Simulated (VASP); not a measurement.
# Mg12O13 in VASP: notebook

The runs below take Mg12O13 through single point, with PBE.

Everything below comes from runs of VASP 6.6.1. Logs are shortened: lines on timing, memory, paths and dates and some standing lists are left out, and cuts for length are marked.

**1. The cell of the first run**

The cell holds a slab with vacuum, 25 atoms: a = 5.614 Å, b = 5.614 Å, c = 18.730 Å, α = 90.00°, β = 90.00°, γ = 60.00°.

**2. Single point, PBE, collinear spin**

Input file INCAR:

```
ALGO = Normal
EDIFF = 1E-6
ENCUT = 520
GGA = PE
ISIF = 2
ISMEAR = -1
ISPIN = 2
LASPH = True
LCHARG = False
LORBIT = 11
LREAL = Auto
LWAVE = False
MAGMOM = 0 0 0 0 0 0 0 0 0 0 0 0 0 0 0 0 0 0 0 0 0 0 0 0 1
NBANDS = 73
NELM = 150
PREC = Accurate
SIGMA = 0.02
```

Input file KPOINTS:

```
k-points
0
Gamma
  2 2 1
```

Input file POSCAR:

```
Mg12O13
1.0
    5.6144280000      0.0000000000      0.0000000000
    2.8072140000      4.8622370000      0.0000000000
    0.0000000000      0.0000000000     18.7302010000
Mg O
12 13
Direct
    0.0000000000      0.0000000000      0.0533897100
    0.0000006556      0.4999961952      0.0533897100
    0.4999975064      0.0000000000      0.0533897100
    0.4999981621      0.4999961952      0.0533897100
    0.6886910840      0.6467599173      0.1844454312
    0.6862536114      0.1322230899      0.1910764332
    0.1988847172      0.6198587194      0.1855292423
    0.1924935374      0.1320379899      0.1846803459
    0.3612265784      0.3092815097      0.3279783276
    0.3623725976      0.8186355375      0.3167611495
    0.8629879682      0.2947820108      0.3298149336
    0.8233122500      0.8385440693      0.3173644533
    0.3333259081      0.8333407031      0.1145743177
    0.3333355358      0.3333239412      0.1145743177
    0.8333234145      0.8333407031      0.1145743177
    0.8333330422      0.3333239412      0.1145743177
    0.0086755949      0.4884171627      0.2496396061
    0.0307529215     -0.0363207306      0.2487907097
    0.5265844471      0.4808074966      0.2540229013
    0.5114862569     -0.0253998314      0.2430513159
    0.6882762480      0.1441723223      0.3801560912
    0.7006045976      0.6471918173      0.3833808297
    0.2067894594      0.1422390558      0.3840321842
    0.1910536820      0.6390474179      0.4067548448
    0.1221831964      0.6275300854      0.4691780937
```

Potentials or basis: VASP PAW PBE potentials, release 64 (Mg, O).

Run with:

```console
$ cat potpaw_PBE.64/Mg/POTCAR potpaw_PBE.64/O/POTCAR > POTCAR
$ mpirun -np 1 vasp_std > vasp.out
```

OUTCAR:

```text
EDIFF = 1E-6
   ENCUT = 520
   GGA = PE
   ISIF = 2
   ISMEAR = -1
   ISPIN = 2
   LASPH = True
   LORBIT = 11
   LREAL = Auto
   NELM = 150
   PREC = Accurate

 ion  position               nearest neighbor table
   1  0.000  0.000  0.053-  16 1.98  13 1.98  15 1.98   2 2.81   3 2.81   4 2.81   4 2.81   3 2.81
                             2 2.81   8 2.93   6 3.00   7 3.09
   2  0.000  0.500  0.053-  14 1.98  16 1.99  15 1.99   1 2.81   3 2.81   4 2.81   4 2.81   3 2.81
                             1 2.81   5 2.88   7 2.93   8 3.04
   3  0.500  0.000  0.053-  14 1.98  15 1.98  13 1.98   2 2.81   4 2.81   1 2.81   1 2.81   4 2.81
                             2 2.81   8 2.88   5 3.00   6 3.01
   4  0.500  0.500  0.053-  16 1.98  14 1.98  13 1.99   3 2.81   2 2.81   1 2.81   1 2.81   2 2.81
                             3 2.81   7 2.88   5 2.95   6 3.14
   5  0.689  0.647  0.184-  20 1.94  17 1.98  16 2.01  19 2.06  15 2.08  13 2.17   6 2.72   8 2.76
                             7 2.79   7 2.83   8 2.86   2 2.88   6 2.90  10 2.94   4 2.95  12 2.96
   6  0.686  0.132  0.191-  20 1.89  18 1.99  15 2.04  19 2.07  16 2.22  14 2.24   5 2.72   7 2.74
                            12 2.76   8 2.78   8 2.84   7 2.88   5 2.90   1 3.00   3 3.01   9 3.01
   7  0.199  0.620  0.186-  14 1.93  17 1.98  18 2.05  19 2.05  13 2.16  15 2.23   6 2.74   8 2.76
                             5 2.79   5 2.83   8 2.86   6 2.88   4 2.88   2 2.93  10 3.03   9 3.07
   8  0.192  0.132  0.185-  20 1.90  13 1.96  18 2.00  17 2.12  14 2.13  16 2.19   5 2.76   7 2.76
                             6 2.78   6 2.84   7 2.86   5 2.86   3 2.88  10 2.91   1 2.93   2 3.04
   9  0.361  0.309  0.328-  21 1.87  23 1.88  19 2.15  24 2.18  17 2.26  20 2.28  12 2.63  10 2.76
                            11 2.78  11 2.84  10 2.87  12 3.00   6 3.01   7 3.07   8 3.17
  10  0.362  0.819  0.317-  23 2.02  19 2.02  20 2.03  18 2.06  22 2.06  24 2.40  12 2.65  11 2.75
                             9 2.76   9 2.87  11 2.89   8 2.91   5 2.94  12 2.97   7 3.03
  11  0.863  0.295  0.330-  21 1.84  23 1.96  22 1.99  19 2.17  18 2.21  17 2.24  12 2.69  10 2.75
                             9 2.78   9 2.84  10 2.89  12 2.96   6 3.08   8 3.16   5 3.22
  12  0.823  0.839  0.317-  21 1.90  22 1.97  20 2.06  18 2.08  17 2.12  24 2.45   9 2.63  10 2.65
                            11 2.69   6 2.76   5 2.96  11 2.96  10 2.97   9 3.00   7 3.08
  13  0.333  0.833  0.115-   8 1.96   1 1.98   3 1.98   4 1.99   7 2.16   5 2.17
  14  0.333  0.333  0.115-   7 1.93   3 1.98   2 1.98   4 1.98   8 2.13   6 2.24
  15  0.833  0.833  0.115-   3 1.98   1 1.98   2 1.99   6 2.04   5 2.08   7 2.23
  16  0.833  0.333  0.115-   1 1.98   4 1.98   2 1.99   5 2.01   8 2.19   6 2.22
  17  0.009  0.488  0.250-   5 1.98   7 1.98   8 2.12  12 2.12  11 2.24   9 2.26
  18  0.031  0.964  0.249-   6 1.99   8 2.00   7 2.05  10 2.06  12 2.08  11 2.21
  19  0.527  0.481  0.254-  10 2.02   7 2.05   5 2.06   6 2.07   9 2.15  11 2.17
  20  0.511  0.975  0.243-   6 1.89   8 1.90   5 1.94  10 2.03  12 2.06   9 2.28
  21  0.688  0.144  0.380-  11 1.84   9 1.87  12 1.90
  22  0.701  0.647  0.383-  12 1.97  11 1.99  10 2.06
  23  0.207  0.142  0.384-   9 1.88  11 1.96  10 2.02
  24  0.191  0.639  0.407-  25 1.24   9 2.18  10 2.40  12 2.45
  25  0.122  0.628  0.469-  24 1.24

  LATTYP: Found a hexagonal cell.
 ALAT       =     5.6144277612
 C/A-ratio  =     3.3360837109

  Lattice vectors:

 A1 = (  -2.8072140000,  -4.8622370000,   0.0000000000)
 A2 = (   5.6144280000,   0.0000000000,   0.0000000000)
 A3 = (   0.0000000000,   0.0000000000,  18.7302010000)

Analysis of symmetry for initial positions (statically):
=====================================================================
 Subroutine PRICEL returns:
 Original cell was already a primitive cell.

 Routine SETGRP: Setting up the symmetry group for a
 hexagonal supercell.

 Subroutine GETGRP returns: Found  1 space group operations
 (whereof  1 operations were pure point group operations)
 out of a pool of 24 trial point group operations.

The static configuration has the point symmetry C_1 .

Analysis of symmetry for dynamics (positions and initial velocities):
=====================================================================
 Subroutine PRICEL returns:
 Original cell was already a primitive cell.

 Routine SETGRP: Setting up the symmetry group for a
 hexagonal supercell.

 Subroutine GETGRP returns: Found  1 space group operations
 (whereof  1 operations were pure point group operations)
 out of a pool of 24 trial point group operations.

The dynamic configuration has the point symmetry C_1 .

Analysis of structural, dynamic, and magnetic symmetry:
=====================================================================
 Subroutine PRICEL returns:
 Original cell was already a primitive cell.

 Routine SETGRP: Setting up the symmetry group for a
 hexagonal supercell.

[... 48 lines left out ...]
     AMIX     =   0.40;   BMIX     =  1.00
     AMIX_MAG =   1.60;   BMIX_MAG =  1.00
  volume/ion in A,a.u.               =      20.45       138.02
  Fermi-wavevector in a.u.,A,eV,Ry     =   0.956563  1.807642 12.449502  0.915013
  Thomas-Fermi vector in A             =   2.085502
   LORBIT       =     11    0 simple, 1 ext, 2 COOP (PROOUT), +10 PAW based schemes
   GGA     = PE    functional components
   LHFCALC =     F    Hartree Fock is set to
   AEXX    =    0.0000 exact exchange contribution
   IVDW    =     0    specifies the selected vdW correction
   LEPSILON=     F    determine dielectric tensor
   LRPA    =     F    only Hartree local field effects (RPA)
 spin polarized calculation
  energy-cutoff  :      520.00
  volume of cell :      511.31
 maximum number of plane-waves:     13869
 NGX is ok and might be reduce to    42

 number of electron     101.9999999 magnetization       0.5176106

 Free energy of the ion-electron system (eV)
  ---------------------------------------------------
  ext. energy  EPLUGINS =         0.00000000
  ---------------------------------------------------
  free energy    TOTEN  =      -125.21819220 eV

  energy without entropy =     -125.21373059  energy(sigma->0) =     -125.21596140

 E-fermi :  -1.3273     XC(G=0):  -5.9653

 val. band max:       -1.4064854628   @ k =   0.5000  -0.0000   0.0000
 cond. band min:      -1.2834933135   @ k =   0.0000   0.0000   0.0000
 fundamental gap:      0.1229921492
 Fermi energy:        -1.3272933338

 spin component 1

 k-point     1 :       0.0000    0.0000    0.0000
  band No.  band energies     occupation
      1     -28.0263      1.00000
      2     -21.1696      1.00000
      3     -20.0553      1.00000
      4     -19.9522      1.00000
      5     -19.9311      1.00000
      6     -19.8658      1.00000
[... 253 lines left out ...]
     62       5.7731      0.00000
     63       6.3524      0.00000
 Fermi energy:        -1.3272933338

 spin component 2

 k-point     1 :       0.0000    0.0000    0.0000
  band No.  band energies     occupation
      1     -26.8790      1.00000
      2     -21.1697      1.00000
      3     -20.0558      1.00000
      4     -19.9534      1.00000
      5     -19.9353      1.00000
      6     -19.8669      1.00000
[... 253 lines left out ...]
     62       5.8338      0.00000
     63       6.3756      0.00000
 [bands above 63 left out]

------------------------ aborting loop because EDIFF is reached ----------------------------------------

  FORCE on cell =-STRESS in cart. coord.  units (eV):
  Direction    XX          YY          ZZ          XY          YZ          ZX
  --------------------------------------------------------------------------------------
  -------------------------------------------------------------------------------------
  Total       45.7748306     44.0230231      3.4049420      0.7805478      1.5791607     -1.8026579
  in kB      143.4343764    137.9451281     10.6693073      2.4458284      4.9482636     -5.6485869
  external PRESSURE =      97.3496039 kB  Pullay stress =       0.0000000 kB

 VOLUME and BASIS-vectors are now :
 -----------------------------------------------------------------------------
  energy-cutoff  :      520.00
  volume of cell :      511.31
      direct lattice vectors                 reciprocal lattice vectors
     5.614428000  0.000000000  0.000000000     0.178112534 -0.102833325  0.000000000
     2.807214000  4.862237000  0.000000000     0.000000000  0.205666651  0.000000000
     0.000000000  0.000000000 18.730201000     0.000000000  0.000000000  0.053389710

 POSITION                                       TOTAL-FORCE (eV/Angst)
 -----------------------------------------------------------------------------------
      0.00000      0.00000      1.00000        -0.082149     -0.012305     -0.764696
      1.40360      2.43110      1.00000        -0.012910     -0.010257     -0.948766
      2.80720      0.00000      1.00000         0.093052     -0.007518     -0.936408
      4.21080      2.43110      1.00000         0.057829     -0.079691     -0.889687
      5.68220      3.14470      3.45470        -0.371933     -0.611348      0.554411
      4.22410      0.64290      3.57890         1.154516      1.154421     -0.477648
[... 17 lines left out ...]
      2.86660      3.10720      7.61860        -0.119753      0.201857      0.646295
      2.44760      3.05120      8.78780         0.333331      0.093954     -0.550751
 -----------------------------------------------------------------------------------
    total drift:                               -0.002514      0.002730     -0.018473

  FREE ENERGIE OF THE ION-ELECTRON SYSTEM (eV)
  ---------------------------------------------------
  free  energy   TOTEN  =      -125.2181921963 eV

  energy  without entropy=     -125.2137305937  energy(sigma->0) =     -125.21596140

 total charge

# of ion       s       p       d       tot
------------------------------------------
    1        0.202   0.188   0.064   0.454
    2        0.203   0.189   0.065   0.457
    3        0.203   0.189   0.065   0.456
    4        0.203   0.188   0.064   0.455
    5        0.169   0.219   0.105   0.492
    6        0.168   0.212   0.100   0.480
[... 17 lines left out ...]
   24        1.584   3.386   0.000   4.970
   25        1.622   3.188   0.000   4.811
--------------------------------------------------
tot         22.558  48.016   1.042  71.617

 magnetization (x)

# of ion       s       p       d       tot
------------------------------------------
    1       -0.000  -0.000  -0.000  -0.000
    2       -0.000  -0.000  -0.000  -0.000
    3       -0.000  -0.000  -0.000  -0.000
    4       -0.000  -0.000  -0.000  -0.000
    5        0.000   0.000   0.000   0.000
    6        0.000   0.000   0.000   0.000
[... 17 lines left out ...]
   24        0.011   0.615   0.000   0.626
   25        0.011   0.890   0.000   0.901
--------------------------------------------------
tot          0.026   0.357  -0.015   0.368
```

It took 15 min on 1 thread of Intel Xeon 6975P-C (Granite Rapids), shared host; peak memory 0.85 GiB.

What came out:

| Item | Value |
| --- | --- |
| Free energy | -125.2182 eV |
| Largest force | 1.990 eV/Å |
| Net moment | 0.52 μB per cell |
| Site moments | Mg -0.00, +0.00, -0.01 (each value once); O -0.00, +0.00, -0.33, -0.43, -0.39, +0.63, +0.90 (each value once) μB |
| Valence electrons inside the program's atomic spheres | Mg 0.45, 0.46, 0.49, 0.48 (each value once); O 5.17, 5.16, 5.15, 5.11, 5.14, 5.12, 5.21, 5.03, 4.92, 4.96, 4.97, 4.81 (each value once) |

Forces on the atoms (eV/Å):
```
Mg  -0.082 -0.012 -0.765
Mg  -0.013 -0.010 -0.949
Mg   0.093 -0.008 -0.936
Mg   0.058 -0.080 -0.890
Mg  -0.372 -0.611  0.554
Mg   1.155  1.154 -0.478
Mg   0.047  1.483  1.177
Mg  -1.042  1.460  0.654
Mg  -0.684  0.713 -0.880
Mg   0.429 -0.040  1.063
Mg   1.234  1.498 -0.438
Mg   0.065 -1.634  0.146
O    0.036 -0.767  0.250
O    0.137 -0.780  0.341
O    0.169 -0.341  0.444
O    0.004 -0.475  0.637
O    0.771 -0.725  0.017
O   -0.359  0.142  0.251
O   -0.966 -0.541 -0.665
O    0.494  0.403  1.021
O   -0.252 -0.645  0.666
O   -0.513  0.344 -0.784
O   -0.623 -0.824 -0.532
O   -0.120  0.202  0.646
O    0.333  0.094 -0.551
```

Levels at points of the mesh, in eV from the Fermi level:
Spin up:
```
           k point  band 49  band 50  band 51  band 52  band 53  band 54  band 55  band 56
(0.00, 0.00, 0.00)    -0.36     0.04     0.61     0.89     2.62     2.63     2.66     3.84
(0.50, 0.00, 0.00)    -0.51    -0.33    -0.11    -0.08     0.60     2.17     2.17     4.94
(0.50, 0.50, 0.00)    -0.54    -0.31    -0.10    -0.09     0.81     2.16     2.17     4.87
(0.00, 0.50, 0.00)    -0.39    -0.28    -0.10    -0.08     0.43     2.16     2.17     4.88
```
Spin down:
```csv
k point,band 47,band 48,band 49,band 50,band 51,band 52,band 53,band 54,band 55,band 56
"(0.00, 0.00, 0.00)",-0.71,-0.62,-0.47,-0.31,0.72,0.76,2.62,2.63,2.66,3.89
"(0.50, 0.00, 0.00)",-0.91,-0.63,-0.47,-0.11,-0.09,0.52,0.68,2.16,2.17,5.17
"(0.50, 0.50, 0.00)",-0.91,-0.62,-0.30,-0.11,-0.10,0.51,0.71,2.16,2.17,5.09
"(0.00, 0.50, 0.00)",-0.75,-0.75,-0.62,-0.11,-0.10,0.47,0.71,2.16,2.17,5.11
```

Caveat: the k points lie up to 0.65 Å⁻¹ apart; the standard files for N, O and F lose accuracy on very short bonds; the atoms stand as in a frame of molecular dynamics; there is no dipole correction, which matters where the two faces differ.

**3. Single point, PBE, collinear spin**

Input file INCAR:

```
SYSTEM = Mg12O13
PREC = Accurate
ENCUT = 520
EDIFF = 1E-6
ISMEAR = -1
SIGMA = 0.02
LREAL = Auto
LASPH = .TRUE.
NELM = 150
ALGO = Normal
ISIF = 2
LWAVE = .FALSE.
LCHARG = .TRUE.
ISPIN = 2
MAGMOM = 0 0 0 0 0 0 0 0 0 0 0 0 0 0 0 0 0 0 0 0 0 0 0 0 1
LORBIT = 11
GGA = PE
LELF = .TRUE.
LVHAR = .TRUE.
NBANDS = 73
```

Input file KPOINTS:

```
Automatic mesh
0
G
  2 2 1
  0 0 0
```

Input file POSCAR:

```
Mg12O13
1.0
    5.6144280000      0.0000000000      0.0000000000
    2.8072140000      4.8622370000      0.0000000000
    0.0000000000      0.0000000000     18.7302010000
Mg O
12 13
Direct
    0.0000000000      0.0000000000      0.0533897100
    0.0000006556      0.4999961952      0.0533897100
    0.4999975064      0.0000000000      0.0533897100
    0.4999981621      0.4999961952      0.0533897100
    0.6529183568      0.6750596485      0.1881987278
    0.6663384347      0.1733358534      0.1929717679
    0.1555053642      0.6940426804      0.1877449153
    0.1525412555      0.1660963873      0.1867572056
    0.3166637394      0.3438335071      0.3209735977
    0.3284810736      0.8467707354      0.3274123967
    0.8242440673      0.3437718071      0.3250151987
    0.8047624303      0.8332173031      0.3294038329
    0.3333259081      0.8333407031      0.1145743177
    0.3333355358      0.3333239412      0.1145743177
    0.8333234145      0.8333407031      0.1145743177
    0.8333330422      0.3333239412      0.1145743177
   -0.0031281654      0.4968494954      0.2535317160
    0.0037495800     -0.0082472327      0.2535584108
    0.4929449443      0.5054463614      0.2500133341
    0.4984063741     -0.0117435658      0.2515936695
    0.6410017361      0.1701480203      0.3864560770
    0.6509033300      0.6462457507      0.3848597247
    0.1552368834      0.1773052198      0.3794940588
    0.1654126578      0.6659280492      0.4446561999
    0.1993216452      0.5887413551      0.5052161480
```

Potentials or basis: VASP PAW PBE potentials, release 64 (Mg, O).

Run with:

```console
$ cat potpaw_PBE.64/Mg/POTCAR potpaw_PBE.64/O/POTCAR > POTCAR
$ mpirun -np 1 vasp_std > vasp.out
```

Run time: 10 min. Hardware: 1 thread of Intel Xeon 6975P-C (Granite Rapids), shared host; peak memory 0.82 GiB.

The run converged. Its results:

| Quantity | Value |
| --- | --- |
| Free energy | -125.2654 eV |
| Largest force | 2.769 eV/Å |
| Net moment | 0.52 μB per cell |
| Site moments | Mg -0.00, +0.00, -0.01 (each value once); O -0.00, +0.00, -0.47, -0.38, -0.39, +0.74, +0.84 (each value once) μB |
| Valence electrons inside the program's atomic spheres | Mg 0.46, 0.45, 0.47, 0.48, 0.51, 0.44 (each value once); O 5.17, 5.13, 5.14, 5.15, 4.92, 4.99, 5.00, 4.97, 4.91 (each value once) |

Forces on the atoms (eV/Å):
```
Mg  -0.117  0.028 -0.936
Mg   0.087  0.013 -0.671
Mg   0.098  0.112 -0.662
Mg  -0.091 -0.115 -0.709
Mg   0.845 -0.357  0.064
Mg  -1.107 -0.373 -0.454
Mg  -0.761 -2.141  0.000
Mg   1.410  0.630  0.598
Mg   0.607 -1.447  0.239
Mg   0.183  0.074 -0.396
Mg  -0.896 -1.407 -0.001
Mg  -0.208  0.741  0.063
O   -0.144  0.179  0.897
O   -0.054  0.057  0.852
O    0.025  0.153  0.991
O   -0.138 -0.017  1.195
O    0.321  0.812 -0.701
O   -0.490  0.461  0.249
O   -0.546  0.071  0.345
O    0.252  1.040 -0.599
O    0.241  0.133 -1.001
O    0.253  1.092  0.263
O    0.325  0.157  0.566
O   -0.017  0.972 -2.593
O   -0.075 -0.867  2.400
```

Levels at points of the mesh, in eV from the Fermi level:
Spin up:
| k point | band 49 | band 50 | band 51 | band 52 | band 53 | band 54 | band 55 | band 56 |
| --- | --- | --- | --- | --- | --- | --- | --- | --- |
| (0.00, 0.00, 0.00) | -0.19 | 0.04 | 0.63 | 0.94 | 2.43 | 2.62 | 2.66 | 2.70 |
| (0.50, 0.00, 0.00) | -0.31 | -0.17 | -0.11 | -0.09 | 0.74 | 2.17 | 2.18 | 3.33 |
| (0.50, 0.50, 0.00) | -0.27 | -0.13 | -0.12 | -0.06 | 0.50 | 2.17 | 2.18 | 3.40 |
| (0.00, 0.50, 0.00) | -0.27 | -0.11 | -0.11 | -0.08 | 0.81 | 2.17 | 2.17 | 3.37 |
Spin down:
| k point | band 49 | band 50 | band 51 | band 52 | band 53 | band 54 |
| --- | --- | --- | --- | --- | --- | --- |
| (0.00, 0.00, 0.00) | -0.48 | -0.37 | 1.83 | 1.98 | 2.56 | 2.62 |
| (0.50, 0.00, 0.00) | -0.43 | -0.13 | -0.10 | 1.83 | 1.87 | 2.17 |
| (0.50, 0.50, 0.00) | -0.56 | -0.14 | -0.08 | 1.79 | 1.93 | 2.17 |
| (0.00, 0.50, 0.00) | -0.39 | -0.12 | -0.10 | 1.78 | 1.95 | 2.17 |

Caveat: the k points lie up to 0.65 Å⁻¹ apart; the standard files for N, O and F lose accuracy on very short bonds; the atoms stand as in a frame of molecular dynamics; there is no dipole correction, which matters where the two faces differ.
